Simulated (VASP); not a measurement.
# Ag (Fm-3m) in VASP: notebook

The runs below take Ag through single point, with r2SCAN.

Everything below comes from runs of VASP 6.6.1. Logs are shortened: lines on timing, memory, paths and dates and some standing lists are left out, and cuts for length are marked.

## 1. The cell of the first run

It takes space group Fm-3m (No. 225, cubic). Conventional cell: a = 3.964 Å, b = 3.964 Å, c = 3.964 Å, α = 90.00°, β = 90.00°, γ = 90.00°. Within 3.7 Å of Ag (site symmetry m-3m) lie 12 Ag at 2.80 Å.

## 2. Single point, r2SCAN (strain -0.030 along x and y, -0.030 along z)

POSCAR

```
Ag
1.0
    0.0000000000      1.9818070000      1.9818070000
    1.9818070000      0.0000000000      1.9818070000
    1.9818070000      1.9818070000      0.0000000000
Ag
1
Direct
    0.0000000000      0.0000000000      0.0000000000
```

INCAR.step1

```
SYSTEM = Ag
PREC     = Accurate       ! precision mode
ENCUT    = 520            ! plane-wave cutoff, eV
ISMEAR   = 0              ! smearing method
SIGMA    = 0.15           ! smearing width, eV
LREAL    = .FALSE.        ! projectors in reciprocal space
LASPH    = .TRUE.         ! aspherical terms in the spheres
NELM     = 80             ! most SCF steps
NBANDS   = 12             ! bands
GGA      = PE             ! functional
ALGO     = Normal         ! electronic algorithm
EDIFF    = 1E-4           ! SCF threshold, eV
LWAVE    = .TRUE.         ! write WAVECAR
LCHARG   = .FALSE.        ! write CHGCAR
```

INCAR.step2

```
SYSTEM = Ag
PREC     = Accurate       ! precision mode
ENCUT    = 520            ! plane-wave cutoff, eV
EDIFF    = 1E-6           ! SCF threshold, eV
ISMEAR   = 0              ! smearing method
SIGMA    = 0.15           ! smearing width, eV
LREAL    = .FALSE.        ! projectors in reciprocal space
LASPH    = .TRUE.         ! aspherical terms in the spheres
NELM     = 80             ! most SCF steps
ALGO     = Normal         ! electronic algorithm
ISIF     = 2              ! what is computed and relaxed
LWAVE    = .FALSE.        ! write WAVECAR
LCHARG   = .FALSE.        ! write CHGCAR
METAGGA  = R2SCAN         ! meta-GGA
LMIXTAU  = .TRUE.       
NBANDS   = 12             ! bands
ISTART   = 1
```

KPOINTS

```
regular mesh
0
G
  20 20 20
  0 0 0
```

Potentials or basis: VASP PAW PBE potentials, release 64 (Ag).

Started as:

```
$ cat potpaw_PBE.64/Ag/POTCAR > POTCAR
$ cp INCAR.step1 INCAR
$ mpirun -np 1 vasp_std > vasp.out
$ cp INCAR.step2 INCAR
$ mpirun -np 1 vasp_std > vasp.out
```

OUTCAR:

```text
SYSTEM = Ag
   PREC = Accurate
   ENCUT = 520
   EDIFF = 1E-6
   ISMEAR = 0
   LREAL = .FALSE.
   LASPH = .TRUE.
   NELM = 80
   ISIF = 2
   METAGGA = R2SCAN
   ISTART = 1

 ion  position               nearest neighbor table
   1  0.000  0.000  0.000-

  LATTYP: Found a face centered cubic cell.
 ALAT       =     3.9636140000

  Lattice vectors:

 A1 = (   0.0000000000,   1.9818070000,   1.9818070000)
 A2 = (   1.9818070000,   0.0000000000,   1.9818070000)
 A3 = (   1.9818070000,   1.9818070000,   0.0000000000)

Analysis of symmetry for initial positions (statically):
=====================================================================
 Subroutine PRICEL returns:
 Original cell was already a primitive cell.

 Routine SETGRP: Setting up the symmetry group for a
 face centered cubic supercell.

 Subroutine GETGRP returns: Found 48 space group operations
 (whereof 48 operations were pure point group operations)
 out of a pool of 48 trial point group operations.

The static configuration has the point symmetry O_h .

Analysis of symmetry for dynamics (positions and initial velocities):
=====================================================================
 Subroutine PRICEL returns:
 Original cell was already a primitive cell.

 Routine SETGRP: Setting up the symmetry group for a
 face centered cubic supercell.

 Subroutine GETGRP returns: Found 48 space group operations
 (whereof 48 operations were pure point group operations)
 out of a pool of 48 trial point group operations.

The dynamic configuration has the point symmetry O_h .

 Subroutine INISYM returns: Found 48 space group operations
 (whereof 48 operations are pure point group operations),
 and found     1 'primitive' translations

----------------------------------------------------------------------------------------

                                     Primitive cell

  volume of cell :      15.5673

  direct lattice vectors                    reciprocal lattice vectors
     0.000000000  1.981807000  1.981807000    -0.252295001  0.252295001  0.252295001
     1.981807000  0.000000000  1.981807000     0.252295001 -0.252295001  0.252295001
     1.981807000  1.981807000  0.000000000     0.252295001  0.252295001 -0.252295001

  length of vectors
     2.802698337  2.802698337  2.802698337     0.436987761  0.436987761  0.436987761

  position of ions in fractional coordinates (direct lattice)
     0.000000000  0.000000000  0.000000000

  ion indices of the primitive-cell ions
   primitive index   ion index
                 1           1

----------------------------------------------------------------------------------------

 KPOINTS: regular mesh

Automatic generation of k-mesh.
 Grid dimensions read from file:
 generate k-points for:   20   20   20

 Generating k-lattice:

  Cartesian coordinates                     Fractional coordinates (reciprocal lattice)
    -0.012614750  0.012614750  0.012614750     0.050000000  0.000000000  0.000000000
     0.012614750 -0.012614750  0.012614750     0.000000000  0.050000000  0.000000000
     0.012614750  0.012614750 -0.012614750     0.000000000  0.000000000  0.050000000

  Length of vectors
     0.021849388  0.021849388  0.021849388

  Shift w.r.t. Gamma in fractional coordinates (k-lattice)
     0.000000000  0.000000000  0.000000000

 Subroutine IBZKPT returns following result:
 ===========================================

 Found    256 irreducible k-points:

 Following reciprocal coordinates:
            Coordinates               Weight
  0.000000  0.000000  0.000000      1.000000
  0.050000  0.000000  0.000000      8.000000
  0.100000  0.000000  0.000000      8.000000
  0.150000  0.000000  0.000000      8.000000
  0.200000  0.000000  0.000000      8.000000
  0.250000  0.000000  0.000000      8.000000
[... 16 lines left out ...]
 -0.400000  0.050000  0.000000     24.000000
 -0.350000  0.050000  0.000000     24.000000
 [... further k-points ...]
   k-points           NKPTS =    256   k-points in BZ     NKDIM =    256   number of bands    NBANDS=     12
   number of dos      NEDOS =    301   number of ions     NIONS =      1
   total plane-waves  NPLWV =  13824
   dimension x,y,z NGX =    24 NGY =   24 NGZ =   24
   dimension x,y,z NGXF=    48 NGYF=   48 NGZF=   48
   ions per type =               1
   NGX,Y,Z   is equivalent  to a cutoff of  14.24, 14.24, 14.24 a.u.
   NGXF,Y,Z  is equivalent  to a cutoff of  28.47, 28.47, 28.47 a.u.
 SYSTEM =  Ag
   PREC   = accura    normal or accurate (medium, high low for compatibility)
   ISTART =      1    job   : 0-new  1-cont  2-samecut
   ICHARG =      0    charge: 1-file 2-atom 10-const
   ISPIN  =      1    spin polarized calculation?
   LNONCOLLINEAR =      F non collinear calculations
   LSORBIT =      F    spin-orbit coupling
   LASPH  =      T    aspherical Exc in radial PAW
   ENCUT  =  520.0 eV  38.22 Ry    6.18 a.u.   5.21  5.21  5.21*2*pi/ulx,y,z
   NELM   =     80;   NELMIN=  2; NELMDL=  0     # of ELM steps
   EDIFF  = 0.1E-05   stopping-criterion for ELM
   LREAL  =      F    real-space projection
   EDIFFG = 0.1E-04   stopping-criterion for IOM
   NSW    =      0    number of steps for IOM
   IBRION =     -1    ionic relax: 0-MD 1-quasi-New 2-CG
   NFREE  =      0    steps in history (QN), initial steepest desc. (CG)
   ISIF   =      2    stress and relaxation
   ISYM   =      2    0-nonsym 1-usesym 2-fastsym
   POTIM  = 0.5000    time-step for ionic-motion
   TEBEG  =    0.0;   TEEND  =   0.0 temperature during run
   PSTRESS=    0.0 pullay stress
   NELECT =      11.0000    total number of electrons
   NUPDOWN=      -1.0000    fix difference up-down
   EMIN   =  10.00;   EMAX   =-10.00  energy-range for DOS
   EFERMI =   0.00;   METHOD = LEGACY
   ISMEAR =     0;   SIGMA  =   0.15  broadening in eV -4-tet -1-fermi 0-gaus
   EFERMI_NEDOS =   21; number of points for ismear=-14 and -15
   IALGO  =     38    algorithm
   IMIX   =      4    mixing-type and parameters
     AMIX     =   0.40;   BMIX     =  1.00
     AMIX_MAG =   1.60;   BMIX_MAG =  1.00
  volume/ion in A,a.u.               =      15.57       105.05
  Fermi-wavevector in a.u.,A,eV,Ry     =   1.458146  2.755497 28.928571  2.126190
  Thomas-Fermi vector in A             =   2.574865
   LORBIT       =      0    0 simple, 1 ext, 2 COOP (PROOUT), +10 PAW based schemes
   METAGGA = R2SCAN    functional components
   LHFCALC =     F    Hartree Fock is set to
   AEXX    =    0.0000 exact exchange contribution
   IVDW    =     0    specifies the selected vdW correction
   LEPSILON=     F    determine dielectric tensor
   LRPA    =     F    only Hartree local field effects (RPA)
 non-spin polarized calculation
 Gauss-broadening in eV      SIGMA  =   0.15
  energy-cutoff  :      520.00
  volume of cell :       15.57
 maximum number of plane-waves:       444
 NGX is ok and might be reduce to    24

 number of electron      11.0000000 magnetization

 Free energy of the ion-electron system (eV)
  ---------------------------------------------------
  ext. energy  EPLUGINS =         0.00000000
  ---------------------------------------------------
  free energy    TOTEN  =       -21.28831252 eV

  energy without entropy =      -21.28610187  energy(sigma->0) =      -21.28720719

 E-fermi :   9.7800     XC(G=0): -13.6166

 val. band max:        9.7646344524   @ k =   0.5000   0.3500   0.1500
 cond. band min:       9.8049861409   @ k =   0.5000   0.1000   0.0000
 fundamental gap:      0.0403516885
 Fermi energy:         9.7799501484

 k-point     1 :       0.0000    0.0000    0.0000
  band No.  band energies     occupation
      1       1.0715      2.00000
      2       4.2558      2.00000
      3       4.2558      2.00000
      4       4.2558      2.00000
      5       5.4861      2.00000
      6       5.4861      2.00000
      7      26.6062      0.00000
      8      30.9148      0.00000
      9      30.9148      0.00000
     10      30.9148      0.00000
     11      36.1007      0.00000
     12      37.8488      0.00000

 k-point     2 :       0.0500    0.0000    0.0000
  band No.  band energies     occupation
      1       1.1590      2.00000
      2       4.2330      2.00000
      3       4.2819      2.00000
      4       4.2819      2.00000
      5       5.4754      2.00000
      6       5.4754      2.00000
      7      26.6498      0.00000
      8      30.1808      0.00000
      9      30.9717      0.00000
     10      30.9717      0.00000
     11      36.4355      0.00000
     12      37.7170      0.00000

 k-point     3 :       0.1000    0.0000    0.0000
  band No.  band energies     occupation
      1       1.4130      2.00000
      2       4.1771      2.00000
      3       4.3520      2.00000
      4       4.3520      2.00000
      5       5.4518      2.00000
      6       5.4518      2.00000
      7      26.6514      0.00000
      8      28.7324      0.00000
      9      31.1263      0.00000
     10      31.1263      0.00000
     11      35.8171      0.00000
     12      37.2900      0.00000
[... 286 lines left out ...]
 k-point    23 :      -0.4000    0.0500    0.0000
  band No.  band energies     occupation
      1       2.5065      2.00000
      2       4.2412      2.00000
      3       4.2974      2.00000
      4       6.1386      2.00000
      5       6.2339      2.00000
      6       8.2222      2.00000
      7      15.6669      0.00000
      8      26.0170      0.00000
      9      28.7954      0.00000
     10      30.0127      0.00000
     11      34.7875      0.00000
     12      35.0238      0.00000

 k-point    24 :      -0.3500    0.0500    0.0000
  band No.  band energies     occupation
      1       2.5801      2.00000
      2       4.3108      2.00000
      3       4.3590      2.00000
      4       5.8603      2.00000
      5       6.0188      2.00000
      6       7.1673      2.00000
      7      17.4308      0.00000
      8      26.3031      0.00000
      9      29.0783      0.00000
     10      30.8769      0.00000
     11      34.5529      0.00000
     12      34.7346      0.00000

 [... further k-points ...]

------------------------ aborting loop because EDIFF is reached ----------------------------------------

  FORCE on cell =-STRESS in cart. coord.  units (eV):
  Direction    XX          YY          ZZ          XY          YZ          ZX
  --------------------------------------------------------------------------------------
  -------------------------------------------------------------------------------------
  Total        1.4565132      1.4565132      1.4565132     -0.0000000      0.0000000      0.0000000
  in kB      149.9032133    149.9032133    149.9032133     -0.0000000      0.0000000      0.0000000
  external PRESSURE =     149.9032133 kB  Pullay stress =       0.0000000 kB

 VOLUME and BASIS-vectors are now :
 -----------------------------------------------------------------------------
  energy-cutoff  :      520.00
  volume of cell :       15.57
      direct lattice vectors                 reciprocal lattice vectors
     0.000000000  1.981807000  1.981807000    -0.252295001  0.252295001  0.252295001
     1.981807000  0.000000000  1.981807000     0.252295001 -0.252295001  0.252295001
     1.981807000  1.981807000  0.000000000     0.252295001  0.252295001 -0.252295001

 POSITION                                       TOTAL-FORCE (eV/Angst)
 -----------------------------------------------------------------------------------
      0.00000      0.00000      0.00000         0.000000      0.000000     -0.000000
 -----------------------------------------------------------------------------------
    total drift:                               -0.000000      0.000000      0.000000

  FREE ENERGIE OF THE ION-ELECTRON SYSTEM (eV)
  ---------------------------------------------------
  free  energy   TOTEN  =       -21.2883125226 eV

  energy  without entropy=      -21.2861018652  energy(sigma->0) =      -21.28720719
```

Wall time 3.1 min (1 thread of Intel Xeon Platinum 8259CL at 2.50GHz (Skylake/Cascade Lake), shared host); peak memory 0.18 GiB.

Results:

```
Free energy            : -21.2883 eV
Pressure               : 15.0 GPa
Band gap on the k mesh : zero (an odd number of electrons rules out a gap without spin polarisation)
```

Caveat: the cell differs from its parent crystal (strain -0.030 along x and y, -0.030 along z); the cell stands under pressure; the PAW data sets were made with another functional, which shifts forces and pressure a little.

## 3. Single point, r2SCAN (strain -0.015 along x and y, -0.015 along z)

POSCAR

```
Ag
1.0
    0.0000000000      2.0124535000      2.0124535000
    2.0124535000      0.0000000000      2.0124535000
    2.0124535000      2.0124535000      0.0000000000
Ag
1
Direct
    0.0000000000      0.0000000000      0.0000000000
```

INCAR.step1

```
PREC = Accurate
ENCUT = 520
ISMEAR = 0
SIGMA = 0.15
LREAL = F
LASPH = T
NELM = 60
NBANDS = 12
GGA = PE
ALGO = Normal
EDIFF = 1E-4
LWAVE = T
LCHARG = F
```

INCAR.step2

```
PREC = Accurate
ENCUT = 520
EDIFF = 1E-6
ISMEAR = 0
SIGMA = 0.15
LREAL = F
LASPH = T
NELM = 60
ALGO = Normal
ISIF = 2
LWAVE = F
LCHARG = F
METAGGA = R2SCAN
LMIXTAU = T
NBANDS = 12
ISTART = 1
```

KPOINTS

```
regular mesh
0
Gamma
  20 20 20
```

Potentials or basis: VASP PAW PBE potentials, release 64 (Ag).

Started as:

```
$ cat potpaw_PBE.64/Ag/POTCAR > POTCAR
$ cp INCAR.step1 INCAR
$ mpirun -np 1 vasp_std > vasp.out
$ cp INCAR.step2 INCAR
$ mpirun -np 1 vasp_std > vasp.out
```

Wall time 2.6 min (1 thread of Intel Xeon Platinum 8259CL at 2.50GHz (Skylake/Cascade Lake), shared host); peak memory 0.18 GiB.

It converged, with:

```
Free energy            : -21.3391 eV
Pressure               : 7.4 GPa
Band gap on the k mesh : zero (an odd number of electrons rules out a gap without spin polarisation)
```

Levels at points of the mesh, in eV from the Fermi level:
```csv
k point,band 3,band 4,band 5,band 6,band 7,band 8,band 9,band 10
"(0.00, 0.00, 0.00)",-5.33,-5.33,-4.19,-4.19,16.74,20.76,20.76,20.76
"(0.50, 0.00, 0.00)",-5.36,-3.31,-3.31,-0.48,3.96,15.99,19.11,19.11
"(0.50, 0.50, 0.00)",-3.35,-3.08,-3.08,1.67,7.34,11.38,11.38,18.24
```

Caveat: the cell differs from its parent crystal (strain -0.015 along x and y, -0.015 along z); the cell stands under pressure; the PAW data sets were made with another functional, which shifts forces and pressure a little.

(Continued in part 2 of 2.)

The gap in the log of VASP goes by the Fermi energy; the results here count the filled bands.